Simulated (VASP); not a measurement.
# V (Im-3m) in VASP: single point with PBE

Aim: the single point of V with PBE.

All numbers are computed with VASP 6.6.1; they aren't measurements. Logs are shortened: lines on timing, memory, paths and dates and some standing lists are left out, and cuts for length are marked.

### 1 The cell of the first run

It takes space group Im-3m (No. 229, cubic). The conventional cell has a = 2.999 Å, b = 2.999 Å, c = 2.999 Å, α = 90.00°, β = 90.00°, γ = 90.00°. Within 3.4 Å of V (site symmetry m-3m) lie 14 V at 2.60 to 3.00 Å.

### 2 Single point, PBE, collinear spin, ferromagnetic start

INCAR

```
PREC = Accurate ; ENCUT = 500
EDIFF = 1E-6 ; ISMEAR = -1
SIGMA = 0.1 ; LREAL = False
LASPH = True ; NELM = 200
ALGO = Normal ; ISIF = 2
LWAVE = False ; LCHARG = False
ISPIN = 2 ; MAGMOM = 1.5 1.5
LORBIT = 11 ; LMAXMIX = 4
GGA = PE ; NBANDS = 24
GGA_COMPAT = False
```

KPOINTS

```
regular mesh
0
Gamma
  7 7 7
```

POSCAR

```
V
1.0
    2.9987826587      0.0000000000      0.0000000000
    0.0000000000      2.9987826587      0.0000000000
    0.0000000000      0.0000000000      2.9987826587
V
2
Direct
    0.0000000000      0.0000000000      0.0000000000
    0.5000000000      0.5000000000      0.5000000000
```

Potentials or basis: VASP PAW PBE potentials, release 64 (V_sv).

Command:

```console
cat potpaw_PBE.64/V_sv/POTCAR > POTCAR
mpirun -np 1 vasp_std > vasp.out
```

OUTCAR:

```text
PREC = Accurate
   ENCUT = 500
   EDIFF = 1E-6
   ISMEAR = -1
   LREAL = False
   LASPH = True
   NELM = 200
   ISIF = 2
   ISPIN = 2
   LORBIT = 11
   GGA = PE

 ion  position               nearest neighbor table
   1  0.000  0.000  0.000-   2 2.60   2 2.60   2 2.60   2 2.60   2 2.60   2 2.60   2 2.60   2 2.60

   2  0.500  0.500  0.500-   1 2.60   1 2.60   1 2.60   1 2.60   1 2.60   1 2.60   1 2.60   1 2.60

  LATTYP: Found a simple cubic cell.
 ALAT       =     2.9987826587

  Lattice vectors:

 A1 = (   2.9987826587,   0.0000000000,   0.0000000000)
 A2 = (   0.0000000000,   2.9987826587,   0.0000000000)
 A3 = (   0.0000000000,   0.0000000000,   2.9987826587)

Analysis of symmetry for initial positions (statically):
=====================================================================
 Subroutine PRICEL returns following result:

  LATTYP: Found a body centered cubic cell.
 ALAT       =     2.9987826587
[... 12 lines left out ...]
 Subroutine GETGRP returns: Found 48 space group operations
 (whereof 48 operations were pure point group operations)
 out of a pool of 48 trial point group operations.

The static configuration has the point symmetry O_h .

Analysis of symmetry for dynamics (positions and initial velocities):
=====================================================================
 Subroutine PRICEL returns following result:

  LATTYP: Found a body centered cubic cell.
 ALAT       =     2.9987826587
[... 12 lines left out ...]
 Subroutine GETGRP returns: Found 48 space group operations
 (whereof 48 operations were pure point group operations)
 out of a pool of 48 trial point group operations.

The dynamic configuration has the point symmetry O_h .

Analysis of structural, dynamic, and magnetic symmetry:
=====================================================================
 Subroutine PRICEL returns following result:

  LATTYP: Found a body centered cubic cell.
 ALAT       =     2.9987826587
[... 12 lines left out ...]
 Subroutine GETGRP returns: Found 48 space group operations
 (whereof 48 operations were pure point group operations)
 out of a pool of 48 trial point group operations.

The overall configuration has the point symmetry O_h .

 Subroutine INISYM returns: Found 48 space group operations
 (whereof 48 operations are pure point group operations),
 and found     2 'primitive' translations

----------------------------------------------------------------------------------------

                                     Primitive cell
[... 105 lines left out ...]
  volume/ion in A,a.u.               =      13.48        90.99
  Fermi-wavevector in a.u.,A,eV,Ry     =   1.617289  3.056233 35.587719  2.615624
  Thomas-Fermi vector in A             =   2.711738
   LORBIT       =     11    0 simple, 1 ext, 2 COOP (PROOUT), +10 PAW based schemes
   GGA     = PE    functional components
   LHFCALC =     F    Hartree Fock is set to
   AEXX    =    0.0000 exact exchange contribution
   IVDW    =     0    specifies the selected vdW correction
   LEPSILON=     F    determine dielectric tensor
   LRPA    =     F    only Hartree local field effects (RPA)
 spin polarized calculation
  energy-cutoff  :      500.00
  volume of cell :       26.97
 maximum number of plane-waves:       703
 NGX is ok and might be reduce to    24

 number of electron      25.9999988 magnetization      -0.0075813

 number of electron      25.9999988 magnetization       0.0005708

 Free energy of the ion-electron system (eV)
  ---------------------------------------------------
  ext. energy  EPLUGINS =         0.00000000
  ---------------------------------------------------
  free energy    TOTEN  =       -18.05245548 eV

  energy without entropy =      -17.94731918  energy(sigma->0) =      -17.99988733

 E-fermi :   9.6977     XC(G=0): -12.8997

 val. band max:        9.6863503457   @ k =   0.4286   0.1429   0.0000
 cond. band min:       9.7419180840   @ k =   0.4286   0.0000   0.0000
 fundamental gap:      0.0555677383
 Fermi energy:         9.6976571320

 spin component 1

 k-point     1 :       0.0000    0.0000    0.0000
  band No.  band energies     occupation
      1     -54.0302      1.00000
      2     -53.6979      1.00000
      3     -27.9447      1.00000
      4     -27.9447      1.00000
      5     -27.9447      1.00000
      6     -27.3326      1.00000
[... 529 lines left out ...]
     23      21.3727      0.00000
     24      21.3727      0.00000
 Fermi energy:         9.6976571320

 spin component 2

 k-point     1 :       0.0000    0.0000    0.0000
  band No.  band energies     occupation
      1     -54.0299      1.00000
      2     -53.6976      1.00000
      3     -27.9444      1.00000
      4     -27.9444      1.00000
      5     -27.9444      1.00000
      6     -27.3324      1.00000
[... 529 lines left out ...]
     23      21.3729      0.00000
     24      21.3729      0.00000

------------------------ aborting loop because EDIFF is reached ----------------------------------------

  FORCE on cell =-STRESS in cart. coord.  units (eV):
  Direction    XX          YY          ZZ          XY          YZ          ZX
  --------------------------------------------------------------------------------------
  -------------------------------------------------------------------------------------
  Total        0.0257309      0.0257309      0.0257309     -0.0000000      0.0000000      0.0000000
  in kB        1.5287265      1.5287265      1.5287265     -0.0000000      0.0000000      0.0000000
  external PRESSURE =       1.5287265 kB  Pullay stress =       0.0000000 kB

 VOLUME and BASIS-vectors are now :
 -----------------------------------------------------------------------------
  energy-cutoff  :      500.00
  volume of cell :       26.97
      direct lattice vectors                 reciprocal lattice vectors
     2.998782659  0.000000000  0.000000000     0.333468648  0.000000000  0.000000000
     0.000000000  2.998782659  0.000000000     0.000000000  0.333468648  0.000000000
     0.000000000  0.000000000  2.998782659     0.000000000  0.000000000  0.333468648

 POSITION                                       TOTAL-FORCE (eV/Angst)
 -----------------------------------------------------------------------------------
      0.00000      0.00000      0.00000         0.000000      0.000000      0.000000
      1.49939      1.49939      1.49939        -0.000000     -0.000000     -0.000000
 -----------------------------------------------------------------------------------
    total drift:                                0.000000      0.000000     -0.000000

  FREE ENERGIE OF THE ION-ELECTRON SYSTEM (eV)
  ---------------------------------------------------
  free  energy   TOTEN  =       -18.0524554798 eV

  energy  without entropy=      -17.9473191848  energy(sigma->0) =      -17.99988733

 total charge

# of ion       s       p       d       tot
------------------------------------------
    1        2.341   6.223   3.084  11.649
    2        2.341   6.223   3.084  11.649
--------------------------------------------------
tot          4.683  12.446   6.169  23.298

 magnetization (x)

# of ion       s       p       d       tot
------------------------------------------
    1        0.000   0.000   0.000   0.000
    2        0.000   0.000   0.000   0.000
--------------------------------------------------
tot          0.000   0.000   0.000   0.000
```

stdout:

```text
POSCAR found type information on POSCAR V
 POSCAR found :  1 types and       2 ions
 scaLAPACK will be used
 LDA part: xc-table for (Slater+PW92), standard interpolation
 POSCAR, INCAR and KPOINTS ok, starting setup
 FFT: planning ... GRIDC
 FFT: planning ... GRID_SOFT
 FFT: planning ... GRID
 WAVECAR not read
 entering main loop
```

Wall time 22 s (1 thread of Intel Xeon 8481C, shared host); peak memory 0.15 GiB.

What came out:

```yaml
Free_energy: -18.0525 eV
Pressure: 0.2 GPa
Band_gap_on_the_k_mesh: zero (filled and empty bands overlap)
Net_moment: 0.00 μB per cell
Valence_electrons_inside_the_program's_atomic_spheres: V 11.65
```

Levels at points of the mesh, in eV from the Fermi level:
Spin up:
```tsv
k point	band 11	band 12	band 13	band 14	band 15	band 16
(0.00, 0.00, 0.00)	-2.99	0.41	0.41	0.41	2.41	2.41
```
Spin down:
| k point | band 11 | band 12 | band 13 | band 14 | band 15 | band 16 |
| --- | --- | --- | --- | --- | --- | --- |
| (0.00, 0.00, 0.00) | -2.99 | 0.41 | 0.41 | 0.41 | 2.41 | 2.41 |

Caveat: the moments typed at the start vanished in this run.

The gap in the log of VASP goes by the Fermi energy; the results here count the filled bands.